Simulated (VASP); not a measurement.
# InH2N in VASP: a series of runs

The runs below take InH2N through single point, with PBE+D3(BJ).

Program: VASP 6.6.1. These are calculated values, not measurements. Logs are shortened: lines on timing, memory, paths and dates and some standing lists are left out, and cuts for length are marked.

### 1 The cell of the first run

The cell holds a slab with vacuum, 4 atoms: a = 3.615 Å, b = 3.562 Å, c = 32.000 Å, α = 90.00°, β = 90.00°, γ = 120.49°.

### 2 Single point, PBE+D3(BJ) (strain along x +0.020, then relaxed in part)

INCAR reads:

```
ALGO = Normal
DIPOL = 0.5 0.5 0.506
EDIFF = 1E-6
ENCUT = 520
GGA = PE
GGA_COMPAT = F
IDIPOL = 3
ISIF = 2
ISMEAR = 0
IVDW = 12
LASPH = T
LCHARG = T
LDIPOL = T
LELF = T
LREAL = F
LVACPOTAV = T
LVHAR = T
LWAVE = F
NBANDS = 18
NELM = 120
NELMDL = -8
PREC = Accurate
SIGMA = 0.02
```

KPOINTS reads:

```
k-points
0
Gamma
  9 9 1
```

POSCAR reads:

```
InH2N
1.0
    3.6151104583      0.0000000000      0.0000000000
   -1.8075552291      3.0693897003      0.0000000000
    0.0000000000      0.0000000000     32.0000000000
In N H
1 1 2
Direct
    0.3336637408      0.6673274815      0.5122601994
    0.6692771047      0.3385542094      0.4879079583
    0.3284302894      0.6568605788      0.5661695549
    0.6686288651      0.3372577302      0.4558497874
```

Potentials or basis: VASP PAW PBE potentials, release 64 (In_d, N, H).

Launch:

```bash
$ cat potpaw_PBE.64/In_d/POTCAR potpaw_PBE.64/N/POTCAR potpaw_PBE.64/H/POTCAR > POTCAR
$ mpirun -np 1 vasp_std > vasp.out
```

OUTCAR:

```text
EDIFF = 1E-6
   ENCUT = 520
   GGA = PE
   ISIF = 2
   ISMEAR = 0
   IVDW = 12
   LASPH = T
   LREAL = F
   NELM = 120
   NELMDL = -8
   PREC = Accurate
 IVDW          = 12

 ion  position               nearest neighbor table
   1  0.334  0.667  0.512-   3 1.73   2 2.20   2 2.21   2 2.21
   2  0.669  0.339  0.488-   4 1.03   1 2.20   1 2.21   1 2.21
   3  0.328  0.657  0.566-   1 1.73
   4  0.669  0.337  0.456-   2 1.03

  Warning from LATTYP: Monoclinic adjustment (A1->A3, A2->A1, A3->A2)!
  LATTYP: Found a base centered orthorhombic cell.
 ALAT       =     3.6151104583
 B/A-ratio  =     1.6980890270
 C/A-ratio  =     8.8517350629

  Lattice vectors:

 A1 = (   1.8075552291,  -3.0693897003,   0.0000000000)
 A2 = (   1.8075552292,   3.0693897003,   0.0000000000)
 A3 = (   0.0000000000,   0.0000000000,  32.0000000000)

Analysis of symmetry for initial positions (statically):
=====================================================================
 Subroutine PRICEL returns:
 Original cell was already a primitive cell.

 Routine SETGRP: Setting up the symmetry group for a
 base centered orthorhombic supercell.

 Subroutine GETGRP returns: Found  2 space group operations
 (whereof  2 operations were pure point group operations)
 out of a pool of  8 trial point group operations.

The static configuration has the point symmetry C_1h.

Analysis of symmetry for dynamics (positions and initial velocities):
=====================================================================
 Subroutine PRICEL returns:
 Original cell was already a primitive cell.

 Routine SETGRP: Setting up the symmetry group for a
 base centered orthorhombic supercell.

 Subroutine GETGRP returns: Found  2 space group operations
 (whereof  2 operations were pure point group operations)
 out of a pool of  8 trial point group operations.

The dynamic configuration has the point symmetry C_1h.

 Subroutine INISYM returns: Found  2 space group operations
 (whereof  2 operations are pure point group operations),
 and found     1 'primitive' translations

----------------------------------------------------------------------------------------

                                     Primitive cell

  volume of cell :     355.0778

  direct lattice vectors                    reciprocal lattice vectors
     3.615110458  0.000000000  0.000000000     0.276616721  0.162898833  0.000000000
    -1.807555229  3.069389700  0.000000000     0.000000000  0.325797666  0.000000000
     0.000000000  0.000000000 32.000000000     0.000000000  0.000000000  0.031250000

  length of vectors
     3.615110458  3.562079314 32.000000000     0.321018442  0.325797666  0.031250000

  position of ions in fractional coordinates (direct lattice)
     0.333663741  0.667327482  0.512260199
     0.669277105  0.338554209  0.487907958
     0.328430289  0.656860579  0.566169555
     0.668628865  0.337257730  0.455849787

  ion indices of the primitive-cell ions
   primitive index   ion index
                 1           1
                 2           2
                 3           3
                 4           4

----------------------------------------------------------------------------------------

 KPOINTS: k-points

Automatic generation of k-mesh.
 Grid dimensions read from file:
 generate k-points for:    9    9    1

 Generating k-lattice:

  Cartesian coordinates                     Fractional coordinates (reciprocal lattice)
     0.030735191  0.018099870  0.000000000     0.111111111  0.000000000  0.000000000
     0.000000000  0.036199741  0.000000000     0.000000000  0.111111111  0.000000000
     0.000000000  0.000000000  0.031250000     0.000000000  0.000000000  1.000000000

  Length of vectors
     0.035668716  0.036199741  0.031250000

  Shift w.r.t. Gamma in fractional coordinates (k-lattice)
     0.000000000  0.000000000  0.000000000

 Subroutine IBZKPT returns following result:
 ===========================================

 Found     25 irreducible k-points:

 Following reciprocal coordinates:
            Coordinates               Weight
  0.000000  0.000000  0.000000      1.000000
  0.111111 -0.000000  0.000000      4.000000
  0.222222  0.000000  0.000000      4.000000
  0.333333  0.000000  0.000000      4.000000
  0.444444  0.000000  0.000000      4.000000
  0.000000  0.111111  0.000000      2.000000
[... 16 lines left out ...]
  0.333333  0.333333  0.000000      2.000000
  0.000000  0.444444  0.000000      2.000000
   k-points           NKPTS =     25   k-points in BZ     NKDIM =     25   number of bands    NBANDS=     18
   number of dos      NEDOS =    301   number of ions     NIONS =      4
   total plane-waves  NPLWV = 188160
   dimension x,y,z NGX =    28 NGY =   28 NGZ =  240
   dimension x,y,z NGXF=    56 NGYF=   56 NGZF=  480
   ions per type =               1   1   2
   NGX,Y,Z   is equivalent  to a cutoff of  12.88, 13.07, 12.47 a.u.
   NGXF,Y,Z  is equivalent  to a cutoff of  25.75, 26.14, 24.94 a.u.
 SYSTEM =  unknown system
   PREC   = accura    normal or accurate (medium, high low for compatibility)
   ISTART =      0    job   : 0-new  1-cont  2-samecut
   ICHARG =      2    charge: 1-file 2-atom 10-const
   ISPIN  =      1    spin polarized calculation?
   LNONCOLLINEAR =      F non collinear calculations
   LSORBIT =      F    spin-orbit coupling
   LASPH  =      T    aspherical Exc in radial PAW
   ENCUT  =  520.0 eV  38.22 Ry    6.18 a.u.   6.72  6.62 59.50*2*pi/ulx,y,z
   NELM   =    120;   NELMIN=  2; NELMDL= -8     # of ELM steps
   EDIFF  = 0.1E-05   stopping-criterion for ELM
   LREAL  =      F    real-space projection
   EDIFFG = 0.1E-04   stopping-criterion for IOM
   NSW    =      0    number of steps for IOM
   IBRION =     -1    ionic relax: 0-MD 1-quasi-New 2-CG
   NFREE  =      0    steps in history (QN), initial steepest desc. (CG)
   ISIF   =      2    stress and relaxation
   ISYM   =      2    0-nonsym 1-usesym 2-fastsym
   POTIM  = 0.5000    time-step for ionic-motion
   TEBEG  =    0.0;   TEEND  =   0.0 temperature during run
   PSTRESS=    0.0 pullay stress
   NELECT =      20.0000    total number of electrons
   NUPDOWN=      -1.0000    fix difference up-down
   EMIN   =  10.00;   EMAX   =-10.00  energy-range for DOS
   EFERMI =   0.00;   METHOD = LEGACY
   ISMEAR =     0;   SIGMA  =   0.02  broadening in eV -4-tet -1-fermi 0-gaus
   EFERMI_NEDOS =   21; number of points for ismear=-14 and -15
   IALGO  =     38    algorithm
   IMIX   =      4    mixing-type and parameters
     AMIX     =   0.40;   BMIX     =  1.00
     AMIX_MAG =   1.60;   BMIX_MAG =  1.00
  volume/ion in A,a.u.               =      88.77       599.05
  Fermi-wavevector in a.u.,A,eV,Ry     =   0.627543  1.185885  5.358117  0.393810
  Thomas-Fermi vector in A             =   1.689179
   LORBIT       =      0    0 simple, 1 ext, 2 COOP (PROOUT), +10 PAW based schemes
   GGA     = PE    functional components
   LHFCALC =     F    Hartree Fock is set to
   AEXX    =    0.0000 exact exchange contribution
   IVDW    =    12    specifies the selected vdW correction
   LEPSILON=     F    determine dielectric tensor
   LRPA    =     F    only Hartree local field effects (RPA)
 non-spin polarized calculation
 Gauss-broadening in eV      SIGMA  =   0.02
  energy-cutoff  :      520.00
  volume of cell :      355.08
 maximum number of plane-waves:      9637
   NGX = 13   NGY = 13   NGZ =119

 number of electron      20.0000003 magnetization

 dipolmoment           0.000000      0.000000      0.166770 electrons x Angstroem

 Free energy of the ion-electron system (eV)
  ---------------------------------------------------
  ext. energy  EPLUGINS =         0.00000000
  ---------------------------------------------------
  free energy    TOTEN  =       -17.58066301 eV

  energy without entropy =      -17.58066301  energy(sigma->0) =      -17.58066301

 E-fermi :  -4.4370     XC(G=0):  -1.6374

 val. band max:       -4.5778260086   @ k =   0.0000   0.0000   0.0000
 cond. band min:      -2.3902557448   @ k =   0.0000   0.0000   0.0000
 fundamental gap:      2.1875702638
 Fermi energy:        -4.4369862845

 k-point     1 :       0.0000    0.0000    0.0000
  band No.  band energies     occupation
      1     -19.0854      2.00000
      2     -17.2102      2.00000
      3     -17.1906      2.00000
      4     -17.1072      2.00000
      5     -16.9270      2.00000
      6     -16.9218      2.00000
[... 10 lines left out ...]
     17       2.5386      0.00000
     18       2.7309      0.00000

 k-point     2 :       0.1111   -0.0000    0.0000
  band No.  band energies     occupation
      1     -19.0829      2.00000
      2     -17.2085      2.00000
      3     -17.1705      2.00000
      4     -17.0600      2.00000
      5     -16.9282      2.00000
      6     -16.8918      2.00000
[... 10 lines left out ...]
     17       2.7278      0.00000
     18       2.9003      0.00000

 k-point     3 :       0.2222    0.0000    0.0000
  band No.  band energies     occupation
      1     -19.0841      2.00000
      2     -17.1847      2.00000
      3     -17.1121      2.00000
      4     -17.0293      2.00000
      5     -16.9291      2.00000
      6     -16.7317      2.00000
[... 10 lines left out ...]
     17       2.7460      0.00000
     18       3.2827      0.00000

 k-point     4 :       0.3333    0.0000    0.0000
  band No.  band energies     occupation
      1     -19.0962      2.00000
      2     -17.1584      2.00000
      3     -17.0554      2.00000
      4     -17.0242      2.00000
      5     -16.9176      2.00000
      6     -16.4770      2.00000
[... 10 lines left out ...]
     17       3.4257      0.00000
     18       4.1318      0.00000

 k-point     5 :       0.4444    0.0000    0.0000
  band No.  band energies     occupation
      1     -19.1090      2.00000
      2     -17.1514      2.00000
      3     -17.0315      2.00000
      4     -17.0142      2.00000
      5     -16.8958      2.00000
      6     -16.2787      2.00000
[... 10 lines left out ...]
     17       3.8555      0.00000
     18       4.3462      0.00000

 k-point     6 :       0.0000    0.1111    0.0000
  band No.  band energies     occupation
      1     -19.0824      2.00000
      2     -17.1990      2.00000
      3     -17.1840      2.00000
      4     -17.0555      2.00000
      5     -16.9237      2.00000
      6     -16.8945      2.00000
[... 10 lines left out ...]
     17       2.7332      0.00000
     18       2.9043      0.00000

 k-point     7 :       0.1111    0.1111    0.0000
  band No.  band energies     occupation
      1     -19.0820      2.00000
      2     -17.1932      2.00000
      3     -17.1311      2.00000
      4     -17.0332      2.00000
      5     -16.9278      2.00000
      6     -16.7835      2.00000
[... 10 lines left out ...]
     17       2.7789      0.00000
     18       3.1111      0.00000

 k-point     8 :       0.2222    0.1111    0.0000
  band No.  band energies     occupation
      1     -19.0898      2.00000
      2     -17.1654      2.00000
      3     -17.0733      2.00000
      4     -17.0309      2.00000
      5     -16.9268      2.00000
      6     -16.5539      2.00000
[... 10 lines left out ...]
     17       3.1546      0.00000
     18       3.8165      0.00000
[... 229 lines left out ...]
     17       3.8187      0.00000
     18       3.8493      0.00000

 k-point    20 :       0.0000    0.3333    0.0000
  band No.  band energies     occupation
      1     -19.0969      2.00000
      2     -17.1476      2.00000
      3     -17.0604      2.00000
      4     -17.0356      2.00000
      5     -16.9109      2.00000
      6     -16.4571      2.00000
[... 10 lines left out ...]
     17       3.4758      0.00000
     18       4.1831      0.00000

 k-point    21 :       0.1111    0.3333    0.0000
  band No.  band energies     occupation
      1     -19.1044      2.00000
      2     -17.1332      2.00000
      3     -17.0526      2.00000
      4     -17.0297      2.00000
      5     -16.9069      2.00000
      6     -16.2940      2.00000
[... 10 lines left out ...]
     17       3.8849      0.00000
     18       4.0789      0.00000

 k-point    22 :       0.2222    0.3333    0.0000
  band No.  band energies     occupation
      1     -19.1078      2.00000
      2     -17.1045      2.00000
      3     -17.0616      2.00000
      4     -17.0216      2.00000
      5     -16.9287      2.00000
      6     -16.1313      2.00000
[... 10 lines left out ...]
     17       4.1889      0.00000
     18       4.3726      0.00000

 k-point    23 :       0.3333    0.3333    0.0000
  band No.  band energies     occupation
      1     -19.1080      2.00000
      2     -17.0878      2.00000
      3     -17.0708      2.00000
      4     -16.9918      2.00000
      5     -16.9690      2.00000
      6     -16.0681      2.00000
[... 10 lines left out ...]
     17       4.9319      0.00000
     18       5.0723      0.00000

 k-point    24 :       0.0000    0.4444    0.0000
  band No.  band energies     occupation
      1     -19.1111      2.00000
      2     -17.1404      2.00000
      3     -17.0361      2.00000
      4     -17.0275      2.00000
      5     -16.8857      2.00000
      6     -16.2520      2.00000
[... 10 lines left out ...]
     17       3.9585      0.00000
     18       4.4313      0.00000

 [... further k-points ...]

------------------------ aborting loop because EDIFF is reached ----------------------------------------

 Edisp (eV)   -0.28482

 E8    (eV) :    -0.1162

  FORCE on cell =-STRESS in cart. coord.  units (eV):
  Direction    XX          YY          ZZ          XY          YZ          ZX
  --------------------------------------------------------------------------------------
  -------------------------------------------------------------------------------------
  Total      -0.70980    -0.31466    -0.01764    -0.00000    -0.00236    -0.00000
  in kB      -3.20277    -1.41981    -0.07960    -0.00000    -0.01066    -0.00000
  external pressure =       -1.57 kB  Pullay stress =        0.00 kB

 VOLUME and BASIS-vectors are now :
 -----------------------------------------------------------------------------
  energy-cutoff  :      520.00
  volume of cell :      355.08
      direct lattice vectors                 reciprocal lattice vectors
     3.615110458  0.000000000  0.000000000     0.276616721  0.162898833  0.000000000
    -1.807555229  3.069389700  0.000000000     0.000000000  0.325797666  0.000000000
     0.000000000  0.000000000 32.000000000     0.000000000  0.000000000  0.031250000

 POSITION                                       TOTAL-FORCE (eV/Angst)
 -----------------------------------------------------------------------------------
      0.00000      2.04829     16.39233        -0.000000     -0.003937      0.049685
      1.80756      1.03915     15.61305         0.000000      0.002069     -0.027902
      0.00000      2.01616     18.11743         0.000000      0.000798     -0.011387
      1.80756      1.03518     14.58719         0.000000      0.001070     -0.010396
 -----------------------------------------------------------------------------------
    total drift:                               -0.000000      0.000845      0.000323

  FREE ENERGIE OF THE ION-ELECTRON SYSTEM (eV)
  ---------------------------------------------------
  free  energy   TOTEN  =       -17.8654799474 eV

  energy  without entropy=      -17.8654799474  energy(sigma->0) =      -17.86547995

 vacuum level on the upper side and lower side of the slab         2.473        -0.245
```

It took 8.7 min on 1 thread of Intel Xeon 8259CL, shared host; peak memory 0.58 GiB.

What came out:

| Item | Value |
| --- | --- |
| Free energy | -17.8655 eV |
| Largest force | 0.050 eV/Å |
| Band gap on the k mesh | 2.19 eV |
| Dispersion energy per atom | -0.071 eV |

Forces on the atoms (eV/Å):
```
In   0.000 -0.004  0.050
N    0.000  0.002 -0.028
H    0.000  0.001 -0.011
H    0.000  0.001 -0.010
```

Caveat: the cell differs from its parent crystal (strain along x +0.020, then relaxed in part); spin-orbit coupling is left out, which moves the levels of the heavy elements.

### 3 Single point, PBE+D3(BJ) (strain along x +0.050, then relaxed in part)

INCAR reads:

```
SYSTEM = InH2N
ALGO = Normal ; DIPOL = 0.5 0.5 0.506
EDIFF = 1E-6 ; ENCUT = 520
GGA = PE ; GGA_COMPAT = .False.
IDIPOL = 3 ; ISIF = 2
ISMEAR = 0 ; IVDW = 12
LASPH = .True. ; LCHARG = .True.
LDIPOL = .True. ; LELF = .True.
LREAL = .False. ; LVACPOTAV = .True.
LVHAR = .True. ; LWAVE = .False.
NBANDS = 18 ; NELM = 120
NELMDL = -8 ; PREC = Accurate
SIGMA = 0.02
```

KPOINTS reads:

```
k-points
0
Gamma
  9 9 1
  0 0 0
```

POSCAR reads:

```
InH2N
1.0
    3.7214372364      0.0000000000      0.0000000000
   -1.8607186182      3.0693897003      0.0000000000
    0.0000000000      0.0000000000     32.0000000000
In N H
1 1 2
Direct
    0.3343935810      0.6687871620      0.5119098151
    0.6729848873      0.3459697747      0.4882767614
    0.3208160956      0.6416321912      0.5658128158
    0.6718054360      0.3436108721      0.4561881076
```

Potentials or basis: VASP PAW PBE potentials, release 64 (In_d, N, H).

Launch:

```bash
$ cat potpaw_PBE.64/In_d/POTCAR potpaw_PBE.64/N/POTCAR potpaw_PBE.64/H/POTCAR > POTCAR
$ mpirun -np 1 vasp_std > vasp.out
```

It took 7.4 min on 1 thread of Intel Xeon 8259CL, shared host; peak memory 0.58 GiB.

It converged, with:

- Free energy: -17.8314 eV
- Largest force: 0.052 eV/Å
- Band gap on the k mesh: 2.05 eV
- Dispersion energy per atom: -0.069 eV

Forces on the atoms (eV/Å):
```
In   0.000 -0.007  0.052
N    0.000  0.005 -0.025
H    0.000  0.001 -0.011
H    0.000  0.001 -0.015
```

Levels at points of the mesh, in eV from the valence-band top:
```
           k point  band 7  band 8  band 9  band 10  band 11  band 12  band 13  band 14
(0.00, 0.00, 0.00)   -5.75   -1.61   -0.19     0.00     2.05     4.08     4.53     5.23
```

Caveat: the cell differs from its parent crystal (strain along x +0.050, then relaxed in part); spin-orbit coupling is left out, which moves the levels of the heavy elements.
